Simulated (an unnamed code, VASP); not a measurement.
# MgO in VASP and in the unnamed code

```
Mg O
1.0
     4.16071    0.00000    0.00000
     0.00000   -4.16071    0.00000
     0.00000    0.00000   -4.16071
Mg O
4 4
Direct
  0.94698 0.05302 0.09998
  0.50000 0.50000 0.00000
  0.50000 0.00000 0.50000
  0.00000 0.50000 0.50000
  0.50000 0.00000 0.00000
  0.00000 0.50000 0.00000
  0.00000 0.00000 0.50000
  0.50000 0.50000 0.50000
```

Alike in both runs: task single point; functional LDA; k mesh 6 × 6 × 6; occupations gaussian, width 0.05 eV; no spin polarisation.

```csv
,VASP,unnamed code
version,VASP 6.6.1,unnamed code
potentials or method,"VASP PAW LDA potentials, release 64 (Mg_sv, O)","scalar-relativistic, plane waves, PAW"
plane-wave cutoff (eV),840,420
valence electrons in the cell,64,64
```

```csv
,VASP,unnamed code,unnamed code less VASP
gap on the k mesh at the Fermi level (eV),4.93,4.93,-0.008
least direct gap on the mesh (eV),4.93,4.93,-0.008
pressure (GPa),9.5,8.8,-0.69
"traceless stress, the component that is largest in VASP (GPa)",8.96,8.68,-0.283
rms of the force components (eV/Å),1.808,1.758,-0.0504
```

The unnamed code warns that its potentials were made for another functional, while VASP's fit it. LDA's correlation is that of Perdew and Zunger in VASP and of Perdew and Wang (1992) in the unnamed code. Atom by atom the forces differ by 0.054 eV/Å (rms over components).

Time and hardware:

- unnamed code: 17 s of wall time on 2 threads of an Arm Neoverse N1, started by `dft run input.yaml --threads 2 --pin off --max-ram 4096MiB --backend cpu --events-out ev --progress --plain --runs-dir out`.

Each time is that of a single run on a shared host, so it is rough. A run may also have computed things that aren't shown. The unnamed code was a development build.
